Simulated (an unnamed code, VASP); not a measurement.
One calculation of Bi2Se3, two programs

```xyz
5
Lattice="2.0576 1.1880 9.4813 -2.0576 1.1880 9.4813 0.0000 -2.3759 9.4813" Properties=species:S:1:pos:R:3 pbc="T T T"
Bi    0.0000    0.0000   17.0435
Bi    0.0000    0.0000   11.4003
Se    0.0000    0.0000   22.4223
Se    0.0000    0.0000    6.0216
Se    0.0000    0.0000    0.0000
```

Change from the starting cell: volume scaled by 0.98.

Alike in both runs: task single point; functional PBEsol; k mesh 8 × 8 × 8; occupations fermi-dirac, width 0.05 eV; no spin polarisation.

```csv
,VASP,unnamed code
version,VASP 6.6.1,unnamed code
potentials or method,"VASP PAW PBE potentials, release 64 (Bi_d, Se), cutoff 520 eV","all-electron LAPW, scalar-relativistic"
```

|  | VASP | unnamed code | unnamed code less VASP |
| --- | --- | --- | --- |
| gap on the k mesh at the Fermi level (eV) | 0.12 | 0.12 | +0.003 |
| least direct gap on the mesh (eV) | 0.12 | 0.12 | +0.003 |
| pressure (GPa) | 1.1 | 1.0 | -0.04 |
| rms of the force components (eV/Å) | 0.121 | 0.114 | -0.0073 |

VASP's potentials were made for PBE, not for PBEsol. Atom by atom the forces differ by 0.007 eV/Å (rms over components). The unnamed code ran all-electron here, and VASP with PAW potentials.

Neither program's run includes spin-orbit coupling.

How long it took:

|  | VASP | unnamed code |
| --- | --- | --- |
| wall time | not given | 27 s |
| run on | 1 core | 4 threads |
| processor | Intel Xeon 6975P-C (Granite Rapids) | Intel Xeon 6975P-C (Granite Rapids) |
| launch command | `mpirun -np 1 vasp_std > vasp.out` | `dft run input.yaml --threads 4 --pin off --max-ram 12288MiB --backend cpu --events-out ev --progress --plain --runs-dir out` |

Each time is that of a single run on a shared host, so it is rough. A time includes anything else that the run computed. The unnamed code was a development build. These times show the scale of the cost.
